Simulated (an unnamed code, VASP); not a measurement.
## TiC: VASP beside the unnamed code

The input POSCAR:

```
TiC
1.0
    0.0608084000      2.1640000000      2.1640000000
    2.1640000000      0.0608084000      2.1640000000
    2.2248084000      2.2248084000      0.0000000000
Ti C
1 1
Direct
    0.0000000000      0.0000000000      0.0000000000
    0.5000000000      0.5000000000      0.5000000000
```

The input INCAR.step1:

```
SYSTEM = TiC
ALGO     = Normal         ! electronic algorithm
EDIFF    = 1E-4           ! SCF threshold, eV
ENCUT    = 520            ! plane-wave cutoff, eV
GGA      = PE             ! functional
ISMEAR   = 0              ! smearing method
LASPH    = .True.         ! aspherical terms in the spheres
LCHARG   = .False.        ! write CHGCAR
LREAL    = .False.        ! projectors in reciprocal space
LWAVE    = .True.         ! write WAVECAR
NBANDS   = 15             ! bands
NELM     = 60             ! most SCF steps
PREC     = Accurate       ! precision mode
SIGMA    = 0.15           ! smearing width, eV
```

The input INCAR.step2:

```
SYSTEM = TiC
ALGO     = Normal         ! electronic algorithm
EDIFF    = 1E-7           ! SCF threshold, eV
ENCUT    = 520            ! plane-wave cutoff, eV
ISIF     = 2              ! what is computed and relaxed
ISMEAR   = 0              ! smearing method
ISTART   = 1            
LASPH    = .True.         ! aspherical terms in the spheres
LCHARG   = .False.        ! write CHGCAR
LMIXTAU  = .True.       
LREAL    = .False.        ! projectors in reciprocal space
LWAVE    = .False.        ! write WAVECAR
METAGGA  = R2SCAN         ! meta-GGA
NBANDS   = 15             ! bands
NELM     = 60             ! most SCF steps
PREC     = Accurate       ! precision mode
SIGMA    = 0.15           ! smearing width, eV
```

File KPOINTS:

```
k-points
0
Gamma
  18 18 18
  0 0 0
```

Input for the unnamed code:

```yaml
crystal:
  lattice:
    - [0.0608084, 2.164, 2.164]
    - [2.164, 0.0608084, 2.164]
    - [2.2248084, 2.2248084, 0.0]
  atoms:
    - { symbol: Ti, position: [0.0, 0.0, 0.0] }
    - { symbol: C, position: [0.5, 0.5, 0.5] }
basis:
  ecutwfc: 500
kpoints:
  mp_grid: { grid: [18, 18, 18] }
hamiltonian:
  xc: r2scan
scf:
  occupations: { method: gaussian, width: 0.15 }
output:
  forces: true
  stress: true
  eigenvalues: true
```

Change from the starting cell: strain +0.0562 x Voigt [0, 0, 0, 0, 0, 1], atoms carried along.

Alike in both runs: task single point; functional r2SCAN; k mesh 18 × 18 × 18; occupations gaussian, width 0.15 eV; no spin polarisation.

```csv
,VASP,unnamed code
version,VASP 6.6.1,unnamed code
potentials or method,"VASP PAW PBE potentials, release 64 (Ti_sv, C)","scalar-relativistic, plane waves, PAW"
plane-wave cutoff (eV),520,500
valence electrons in the cell,16,16
```

```csv
,VASP,unnamed code,unnamed code less VASP
gap on the k mesh at the Fermi level (eV),none,none,-
pressure (GPa),1.1,0.2,-0.95
"traceless stress, the component that is largest in VASP (GPa)",-10.55,-10.53,+0.021
```

VASP's potentials were made for PBE, not for r2SCAN. A gap of «none» marks a metal or a gap that the smearing closes.

Run times:

- unnamed code: 26 s of wall time on 1 thread of an AMD EPYC 7R43 (Zen 3), started by `dft run input.yaml --threads 1 --pin off --max-ram 2560MiB --backend cpu --events-out ev --progress --plain --runs-dir out`.

Each time is that of a single run on a shared host, so it is rough. A time includes anything else that the run computed. The unnamed code was a development build.
